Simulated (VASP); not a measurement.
# KCl (I4/mmm) in VASP: a series of runs

Aim: see how the results for KCl move with the level of theory and the settings. Levels: PBE, r2SCAN. Tasks: single point.

Everything below comes from runs of VASP 6.6.1. Logs are shortened: lines on timing, memory, paths and dates and some standing lists are left out, and cuts for length are marked.

### Step 1. The cell of the first run

The structure is tetragonal, space group I4/mmm (No. 139). The conventional cell has a = 4.185 Å, b = 4.185 Å, c = 6.401 Å, α = 90.00°, β = 90.00°, γ = 90.00°. Within 3.9 Å of K (site symmetry 4/mmm) lie 6 Cl at 2.96 to 3.20 Å. Within 3.9 Å of Cl (site symmetry 4/mmm) lie 6 K at 2.96 to 3.20 Å.

### Step 2. Single point, PBE (epitaxial xy strain -5.9%)

Input file INCAR:

```
SYSTEM = KCl
PREC = Accurate ; ENCUT = 520
EDIFF = 1E-7 ; ISMEAR = -1
SIGMA = 0.02 ; LREAL = .False.
LASPH = .True. ; NELM = 60
ALGO = Normal ; ISIF = 2
LWAVE = .False. ; LCHARG = .False.
GGA = PE ; NBANDS = 15
```

Input file KPOINTS:

```
Automatic mesh
0
Gamma
  8 8 8
  0 0 0
```

Input file POSCAR:

```
KCl
1.0
    0.0000000000      2.9589877090      3.2003398257
    2.9589877090      0.0000000000      3.2003398257
    2.9589877090      2.9589877090      0.0000000000
K Cl
1 1
Direct
    0.0000000000      0.0000000000      0.0000000000
    0.5000000000      0.5000000000      0.5000000000
```

Potentials or basis: VASP PAW PBE potentials, release 64 (K_sv, Cl).

Launch:

```console
$ cat potpaw_PBE.64/K_sv/POTCAR potpaw_PBE.64/Cl/POTCAR > POTCAR
$ mpirun -np 1 vasp_std > vasp.out
```

OUTCAR:

```text
SYSTEM = KCl
   PREC = Accurate
   ENCUT = 520
   EDIFF = 1E-7
   ISMEAR = -1
   LREAL = .False.
   LASPH = .True.
   NELM = 60
   ISIF = 2
   GGA = PE

 ion  position               nearest neighbor table
   1  0.000  0.000  0.000-   2 2.96   2 2.96   2 2.96   2 2.96   2 3.20   2 3.20
   2  0.500  0.500  0.500-   1 2.96   1 2.96   1 2.96   1 2.96   1 3.20   1 3.20

  LATTYP: Found a body centered tetragonal cell.
 ALAT       =     4.1846405490
 C/A-ratio  =     1.5295649833

  Lattice vectors:

 A1 = (  -2.9589877090,   0.0000000000,   3.2003398257)
 A2 = (   2.9589877090,   0.0000000000,   3.2003398257)
 A3 = (   0.0000000000,   2.9589877090,  -3.2003398257)

Analysis of symmetry for initial positions (statically):
=====================================================================
 Subroutine PRICEL returns:
 Original cell was already a primitive cell.

 Routine SETGRP: Setting up the symmetry group for a
 body centered tetragonal supercell.

 Subroutine GETGRP returns: Found 16 space group operations
 (whereof 16 operations were pure point group operations)
 out of a pool of 16 trial point group operations.

The static configuration has the point symmetry D_4h.

Analysis of symmetry for dynamics (positions and initial velocities):
=====================================================================
 Subroutine PRICEL returns:
 Original cell was already a primitive cell.

 Routine SETGRP: Setting up the symmetry group for a
 body centered tetragonal supercell.

 Subroutine GETGRP returns: Found 16 space group operations
 (whereof 16 operations were pure point group operations)
 out of a pool of 16 trial point group operations.

The dynamic configuration has the point symmetry D_4h.

 Subroutine INISYM returns: Found 16 space group operations
 (whereof 16 operations are pure point group operations),
 and found     1 'primitive' translations

----------------------------------------------------------------------------------------

                                     Primitive cell

  volume of cell :      56.0418

  direct lattice vectors                    reciprocal lattice vectors
     0.000000000  2.958987709  3.200339826    -0.168976707  0.168976707  0.156233409
     2.958987709  0.000000000  3.200339826     0.168976707 -0.168976707  0.156233409
     2.958987709  2.958987709  0.000000000     0.168976707  0.168976707 -0.156233409

  length of vectors
     4.358644659  4.358644659  4.184640549     0.285508552  0.285508552  0.285508552

  position of ions in fractional coordinates (direct lattice)
     0.000000000  0.000000000  0.000000000
     0.500000000  0.500000000  0.500000000

  ion indices of the primitive-cell ions
   primitive index   ion index
                 1           1
                 2           2

----------------------------------------------------------------------------------------

 KPOINTS: Automatic mesh

Automatic generation of k-mesh.
 Grid dimensions read from file:
 generate k-points for:    8    8    8

 Generating k-lattice:

  Cartesian coordinates                     Fractional coordinates (reciprocal lattice)
    -0.021122088  0.021122088  0.019529176     0.125000000  0.000000000  0.000000000
     0.021122088 -0.021122088  0.019529176     0.000000000  0.125000000  0.000000000
     0.021122088  0.021122088 -0.019529176     0.000000000  0.000000000  0.125000000

  Length of vectors
     0.035688569  0.035688569  0.035688569

  Shift w.r.t. Gamma in fractional coordinates (k-lattice)
     0.000000000  0.000000000  0.000000000

 Subroutine IBZKPT returns following result:
 ===========================================

 Found     59 irreducible k-points:

 Following reciprocal coordinates:
            Coordinates               Weight
  0.000000  0.000000  0.000000      1.000000
  0.125000 -0.000000  0.000000      8.000000
  0.250000 -0.000000  0.000000      8.000000
  0.375000  0.000000  0.000000      8.000000
  0.500000 -0.000000  0.000000      4.000000
  0.125000  0.125000  0.000000      2.000000
[... 16 lines left out ...]
  0.250000 -0.000000  0.125000     16.000000
  0.375000  0.000000  0.125000     16.000000
 [... further k-points ...]
   k-points           NKPTS =     59   k-points in BZ     NKDIM =     59   number of bands    NBANDS=     15
   number of dos      NEDOS =    301   number of ions     NIONS =      2
   total plane-waves  NPLWV =  32768
   dimension x,y,z NGX =    32 NGY =   32 NGZ =   32
   dimension x,y,z NGXF=    64 NGYF=   64 NGZF=   64
   ions per type =               1   1
   NGX,Y,Z   is equivalent  to a cutoff of  12.21, 12.21, 12.71 a.u.
   NGXF,Y,Z  is equivalent  to a cutoff of  24.41, 24.41, 25.43 a.u.
 SYSTEM =  KCl
   PREC   = accura    normal or accurate (medium, high low for compatibility)
   ISTART =      0    job   : 0-new  1-cont  2-samecut
   ICHARG =      2    charge: 1-file 2-atom 10-const
   ISPIN  =      1    spin polarized calculation?
   LNONCOLLINEAR =      F non collinear calculations
   LSORBIT =      F    spin-orbit coupling
   LASPH  =      T    aspherical Exc in radial PAW
   ENCUT  =  520.0 eV  38.22 Ry    6.18 a.u.   8.10  8.10  7.78*2*pi/ulx,y,z
   NELM   =     60;   NELMIN=  2; NELMDL= -5     # of ELM steps
   EDIFF  = 0.1E-06   stopping-criterion for ELM
   LREAL  =      F    real-space projection
   EDIFFG = 0.1E-05   stopping-criterion for IOM
   NSW    =      0    number of steps for IOM
   IBRION =     -1    ionic relax: 0-MD 1-quasi-New 2-CG
   NFREE  =      0    steps in history (QN), initial steepest desc. (CG)
   ISIF   =      2    stress and relaxation
   ISYM   =      2    0-nonsym 1-usesym 2-fastsym
   POTIM  = 0.5000    time-step for ionic-motion
   TEBEG  =    0.0;   TEEND  =   0.0 temperature during run
   PSTRESS=    0.0 pullay stress
   NELECT =      16.0000    total number of electrons
   NUPDOWN=      -1.0000    fix difference up-down
   EMIN   =  10.00;   EMAX   =-10.00  energy-range for DOS
   EFERMI =   0.00;   METHOD = LEGACY
   ISMEAR =    -1;   SIGMA  =   0.02  broadening in eV -4-tet -1-fermi 0-gaus
   EFERMI_NEDOS =   21; number of points for ismear=-14 and -15
   IALGO  =     38    algorithm
   IMIX   =      4    mixing-type and parameters
     AMIX     =   0.40;   BMIX     =  1.00
     AMIX_MAG =   1.60;   BMIX_MAG =  1.00
  volume/ion in A,a.u.               =      28.02       189.09
  Fermi-wavevector in a.u.,A,eV,Ry     =   1.077980  2.037087 15.810525  1.162041
  Thomas-Fermi vector in A             =   2.213906
   LORBIT       =      0    0 simple, 1 ext, 2 COOP (PROOUT), +10 PAW based schemes
   GGA     = PE    functional components
   LHFCALC =     F    Hartree Fock is set to
   AEXX    =    0.0000 exact exchange contribution
   IVDW    =     0    specifies the selected vdW correction
   LEPSILON=     F    determine dielectric tensor
   LRPA    =     F    only Hartree local field effects (RPA)
 non-spin polarized calculation
  energy-cutoff  :      520.00
  volume of cell :       56.04
 maximum number of plane-waves:      1524
   NGX = 17   NGY = 17   NGZ = 15

 number of electron      16.0000000 magnetization

 Free energy of the ion-electron system (eV)
  ---------------------------------------------------
  ext. energy  EPLUGINS =         0.00000000
  ---------------------------------------------------
  free energy    TOTEN  =        -6.68055008 eV

  energy without entropy =       -6.68055008  energy(sigma->0) =       -6.68055008

 E-fermi :  -0.8435     XC(G=0):  -7.9736

 val. band max:       -1.3468212169   @ k =   0.0000   0.0000   0.0000
 cond. band min:       4.1530015028   @ k =   0.0000   0.0000   0.0000
 fundamental gap:      5.4998227197
 Fermi energy:        -0.8434933062

 k-point     1 :       0.0000    0.0000    0.0000
  band No.  band energies     occupation
      1     -28.3246      2.00000
      2     -13.6396      2.00000
      3     -11.7937      2.00000
      4     -11.7937      2.00000
      5     -11.7884      2.00000
      6      -1.4389      2.00000
      7      -1.3468      2.00000
      8      -1.3468      2.00000
      9       4.1530      0.00000
     10       6.6868      0.00000
     11       7.2322      0.00000
     12       7.2322      0.00000
     13       7.8528      0.00000
     14       8.1568      0.00000
     15      12.0065      0.00000

 k-point     2 :       0.1250   -0.0000    0.0000
  band No.  band energies     occupation
      1     -28.3218      2.00000
      2     -13.6841      2.00000
      3     -11.7938      2.00000
      4     -11.7925      2.00000
      5     -11.7357      2.00000
      6      -1.6098      2.00000
      7      -1.4697      2.00000
      8      -1.4197      2.00000
      9       4.5587      0.00000
     10       6.8065      0.00000
     11       7.2320      0.00000
     12       7.4387      0.00000
     13       8.1047      0.00000
     14       8.4280      0.00000
     15      12.6468      0.00000

 k-point     3 :       0.2500   -0.0000    0.0000
  band No.  band energies     occupation
      1     -28.3151      2.00000
      2     -13.7826      2.00000
      3     -11.8051      2.00000
      4     -11.7897      2.00000
      5     -11.6055      2.00000
      6      -2.0805      2.00000
      7      -1.6245      2.00000
      8      -1.5877      2.00000
      9       5.4784      0.00000
     10       6.9087      0.00000
     11       7.7464      0.00000
     12       8.0296      0.00000
     13       8.7940      0.00000
     14       9.1730      0.00000
     15      12.7037      0.00000
[... 343 lines left out ...]
 k-point    23 :       0.2500   -0.0000    0.1250
  band No.  band energies     occupation
      1     -28.3149      2.00000
      2     -13.7654      2.00000
      3     -11.8178      2.00000
      4     -11.8082      2.00000
      5     -11.6070      2.00000
      6      -2.0584      2.00000
      7      -1.5913      2.00000
      8      -1.5304      2.00000
      9       5.3205      0.00000
     10       6.4483      0.00000
     11       7.8591      0.00000
     12       8.2775      0.00000
     13       8.4779      0.00000
     14       9.4524      0.00000
     15      12.8807      0.00000

 k-point    24 :       0.3750    0.0000    0.1250
  band No.  band energies     occupation
      1     -28.3082      2.00000
      2     -13.8283      2.00000
      3     -11.8233      2.00000
      4     -11.8102      2.00000
      5     -11.5359      2.00000
      6      -2.3691      2.00000
      7      -1.7488      2.00000
      8      -1.6880      2.00000
      9       6.1211      0.00000
     10       6.7285      0.00000
     11       8.7229      0.00000
     12       9.0671      0.00000
     13       9.2247      0.00000
     14      10.0756      0.00000
     15      11.8100      0.00000

 [... further k-points ...]

------------------------ aborting loop because EDIFF is reached ----------------------------------------

  FORCE on cell =-STRESS in cart. coord.  units (eV):
  Direction    XX          YY          ZZ          XY          YZ          ZX
  --------------------------------------------------------------------------------------
  -------------------------------------------------------------------------------------
  Total        1.9115201      1.9115201      0.3252580      0.0000000      0.0000000      0.0000000
  in kB       54.6483472     54.6483472      9.2987838      0.0000000      0.0000000      0.0000000
  external PRESSURE =      39.5318261 kB  Pullay stress =       0.0000000 kB

 VOLUME and BASIS-vectors are now :
 -----------------------------------------------------------------------------
  energy-cutoff  :      520.00
  volume of cell :       56.04
      direct lattice vectors                 reciprocal lattice vectors
     0.000000000  2.958987709  3.200339826    -0.168976707  0.168976707  0.156233409
     2.958987709  0.000000000  3.200339826     0.168976707 -0.168976707  0.156233409
     2.958987709  2.958987709  0.000000000     0.168976707  0.168976707 -0.156233409

 POSITION                                       TOTAL-FORCE (eV/Angst)
 -----------------------------------------------------------------------------------
      0.00000      0.00000      0.00000         0.000000      0.000000      0.000000
      2.95899      2.95899      3.20034        -0.000000     -0.000000      0.000000
 -----------------------------------------------------------------------------------
    total drift:                                0.000000     -0.000000     -0.000000

  FREE ENERGIE OF THE ION-ELECTRON SYSTEM (eV)
  ---------------------------------------------------
  free  energy   TOTEN  =        -6.6805500761 eV

  energy  without entropy=       -6.6805500761  energy(sigma->0) =       -6.68055008
```

It took 19 s on 1 thread of Intel Xeon Platinum 8559C (Emerald Rapids), shared host; peak memory 0.2 GiB.

Results:

```yaml
Free_energy: -6.6806 eV
Pressure: 4.0 GPa
Band_gap_on_the_k_mesh: 5.50 eV
```

Levels at points of the mesh, in eV from the valence-band top:
```tsv
k point	band 5	band 6	band 7	band 8	band 9	band 10	band 11	band 12
(0.00, 0.00, 0.00)	-10.44	-0.09	0.00	0.00	5.50	8.03	8.58	8.58
(0.50, 0.00, 0.00)	-10.09	-1.30	-0.47	-0.46	7.85	8.95	10.83	10.90
(0.50, 0.50, 0.00)	-10.51	-0.86	-0.19	-0.19	6.46	8.82	10.27	10.36
(0.50, 0.00, 0.50)	-10.51	-0.69	-0.33	-0.29	6.36	8.80	10.53	10.82
```

Caveat: the cell differs from its parent crystal (epitaxial xy strain -5.9%); the cell stands under pressure. A k mesh can miss the band edges.

### Step 3. Single point, PBE (uniaxial x strain -3.2%)

Input file INCAR:

```
PREC = Accurate ; ENCUT = 520
EDIFF = 1E-6 ; ISMEAR = -1
SIGMA = 0.02 ; LREAL = False
LASPH = True ; NELM = 80
ALGO = Normal ; ISIF = 2
LWAVE = False ; LCHARG = False
GGA = PE ; NBANDS = 15
```

Input file KPOINTS:

```
regular mesh
0
Gamma
  8 8 8
```

Input file POSCAR:

```
KCl
1.0
    0.0000000000      3.1448482400      3.1448482400
    3.0454710356      0.0000000000      3.1448482400
    3.0454710356      3.1448482400      0.0000000000
K Cl
1 1
Direct
    0.0000000000      0.0000000000      0.0000000000
    0.5000000000      0.5000000000      0.5000000000
```

Potentials or basis: VASP PAW PBE potentials, release 64 (K_sv, Cl).

Launch:

```console
$ cat potpaw_PBE.64/K_sv/POTCAR potpaw_PBE.64/Cl/POTCAR > POTCAR
$ mpirun -np 1 vasp_std > vasp.out
```

Wall time 29 s (1 thread of Intel Xeon Platinum 8559C (Emerald Rapids), shared host); peak memory 0.22 GiB.

It converged, with:

- Free energy: -6.7825 eV
- Pressure: 1.6 GPa
- Band gap on the k mesh: 5.28 eV

Stress tensor (GPa, compression positive):
```
2.62 0.00 0.00
0.00 1.06 0.00
0.00 0.00 1.06
```

Levels at points of the mesh, in eV from the valence-band top:
```tsv
k point	band 6	band 7	band 8	band 9	band 10	band 11
(0.00, 0.00, 0.00)	-0.03	-0.03	0.00	5.28	8.31	8.31
(0.50, 0.00, 0.00)	-1.13	-0.37	-0.37	7.67	8.71	10.60
(0.50, 0.50, 0.00)	-0.72	-0.24	-0.23	6.50	8.47	10.19
(0.00, 0.50, 0.50)	-0.66	-0.28	-0.28	6.45	8.51	10.34
```

Caveat: the cell differs from its parent crystal (uniaxial x strain -3.2%). A k mesh can miss the band edges.

### Step 4. Single point, r2SCAN (epitaxial xy strain -5.9%)

Input file POSCAR:

```
KCl
1.0
    0.0000000000      2.9589877090      3.2003398257
    2.9589877090      0.0000000000      3.2003398257
    2.9589877090      2.9589877090      0.0000000000
K Cl
1 1
Direct
    0.0000000000      0.0000000000      0.0000000000
    0.5000000000      0.5000000000      0.5000000000
```

Input file INCAR.step1:

```
PREC = Accurate
ENCUT = 520
ISMEAR = 0
SIGMA = 0.01
LREAL = F
LASPH = T
NELM = 100
NBANDS = 15
GGA = PE
ALGO = Normal
EDIFF = 1E-4
LWAVE = T
LCHARG = F
```

Input file INCAR.step2:

```
PREC = Accurate
ENCUT = 520
EDIFF = 1E-6
ISMEAR = 0
SIGMA = 0.01
LREAL = F
LASPH = T
NELM = 100
ALGO = Normal
ISIF = 2
LWAVE = F
LCHARG = F
METAGGA = R2SCAN
LMIXTAU = T
NBANDS = 15
ISTART = 1
```

Input file KPOINTS:

```
Automatic mesh
0
Gamma
  8 8 8
```

Launch:

```console
$ cat potpaw_PBE.64/K_sv/POTCAR potpaw_PBE.64/Cl/POTCAR > POTCAR
$ cp INCAR.step1 INCAR
$ mpirun -np 1 vasp_std > vasp.out
$ cp INCAR.step2 INCAR
$ mpirun -np 1 vasp_std > vasp.out
```

Wall time 80 s (1 thread of Intel Xeon Platinum 8559C (Emerald Rapids), shared host); peak memory 0.21 GiB.

Results (log left out):

```yaml
Free_energy: -16.4124 eV
Pressure: 3.1 GPa
Band_gap_on_the_k_mesh: 6.14 eV
```

Stress tensor (GPa, compression positive):
```
 4.72  0.00  0.00
 0.00  4.72  0.00
 0.00  0.00 -0.09
```

Levels at points of the mesh, in eV from the valence-band top:
```tsv
k point	band 6	band 7	band 8	band 9	band 10	band 11
(0.00, 0.00, 0.00)	-0.10	0.00	0.00	6.14	8.67	9.22
(0.50, 0.00, 0.00)	-1.29	-0.47	-0.46	8.38	9.59	11.62
(0.50, 0.50, 0.00)	-0.88	-0.20	-0.20	6.96	9.72	11.01
(0.50, 0.00, 0.50)	-0.70	-0.34	-0.29	6.84	9.66	11.40
```

Caveat: the cell differs from its parent crystal (epitaxial xy strain -5.9%); the cell stands under pressure; the PAW data sets were made with another functional, which shifts forces and pressure a little. A k mesh can miss the band edges.

### Step 5. Single point, r2SCAN (uniaxial x strain -3.2%)

Input file POSCAR:

```
KCl
1.0
    0.0000000000      3.1448482400      3.1448482400
    3.0454710356      0.0000000000      3.1448482400
    3.0454710356      3.1448482400      0.0000000000
K Cl
1 1
Direct
    0.0000000000      0.0000000000      0.0000000000
    0.5000000000      0.5000000000      0.5000000000
```

Input file INCAR.step1:

```
ALGO = Normal ; EDIFF = 1E-4
ENCUT = 520 ; GGA = PE
ISMEAR = 0 ; LASPH = True
LCHARG = False ; LREAL = False
LWAVE = True ; NBANDS = 15
NELM = 80 ; PREC = Accurate
SIGMA = 0.01
```

Input file INCAR.step2:

```
ALGO = Normal ; EDIFF = 1E-6
ENCUT = 520 ; ISIF = 2
ISMEAR = 0 ; ISTART = 1
LASPH = True ; LCHARG = False
LMIXTAU = True ; LREAL = False
LWAVE = False ; METAGGA = R2SCAN
NBANDS = 15 ; NELM = 80
PREC = Accurate ; SIGMA = 0.01
```

Input file KPOINTS:

```
k-points
0
Gamma
  8 8 8
```

Launch:

```console
$ cat potpaw_PBE.64/K_sv/POTCAR potpaw_PBE.64/Cl/POTCAR > POTCAR
$ cp INCAR.step1 INCAR
$ mpirun -np 1 vasp_std > vasp.out
$ cp INCAR.step2 INCAR
$ mpirun -np 1 vasp_std > vasp.out
```

Wall time 2.3 min (1 thread of Intel Xeon Platinum 8559C (Emerald Rapids), shared host); peak memory 0.24 GiB.

Results (log left out):

* Free energy: -16.4951 eV
* Pressure: 0.7 GPa
* Band gap on the k mesh: 5.92 eV

Stress tensor (GPa, compression positive):
```
1.86 0.00 0.00
0.00 0.20 0.00
0.00 0.00 0.20
```

Levels at points of the mesh, in eV from the valence-band top:
| k point | band 6 | band 7 | band 8 | band 9 | band 10 | band 11 |
| --- | --- | --- | --- | --- | --- | --- |
| (0.00, 0.00, 0.00) | -0.03 | -0.03 | 0.00 | 5.92 | 8.96 | 8.96 |
| (0.50, 0.00, 0.00) | -1.13 | -0.37 | -0.37 | 8.21 | 9.35 | 11.39 |
| (0.50, 0.50, 0.00) | -0.73 | -0.24 | -0.23 | 7.00 | 9.34 | 10.81 |
| (0.00, 0.50, 0.50) | -0.67 | -0.29 | -0.29 | 6.94 | 9.37 | 11.00 |

Caveat: the cell differs from its parent crystal (uniaxial x strain -3.2%); the PAW data sets were made with another functional, which shifts forces and pressure a little. A k mesh can miss the band edges.

### Step 6. The runs side by side

| level | cell | smearing | gap on the mesh (eV) | pressure (GPa) |
| --- | --- | --- | --- | --- |
| PBE | a = 4.359, b = 4.359, c = 4.185 Å, angles 61.3, 61.3, 57.4°, 2 atoms | fermi-dirac 0.02 eV | 5.50 | 4.0 |
| PBE | a = 4.447, b = 4.378, c = 4.378 Å, angles 61.1, 59.5, 59.5°, 2 atoms | fermi-dirac 0.02 eV | 5.28 | 1.6 |
| r2SCAN | a = 4.359, b = 4.359, c = 4.185 Å, angles 61.3, 61.3, 57.4°, 2 atoms | gaussian 0.01 eV | 6.14 | 3.1 |
| r2SCAN | a = 4.447, b = 4.378, c = 4.378 Å, angles 61.1, 59.5, 59.5°, 2 atoms | gaussian 0.01 eV | 5.92 | 0.7 |

Alike in all rows: task single point; potentials or basis VASP PAW PBE potentials, release 64 (K_sv, Cl); no spin polarisation; k mesh 8 × 8 × 8; cutoff (eV) 520.

Caveats: the cell stands under pressure (at least some runs); the PAW data sets were made with another functional, which shifts forces and pressure a little (at least some runs).

Total energies depend on the potentials used, so only differences within one code and one set of settings carry meaning.
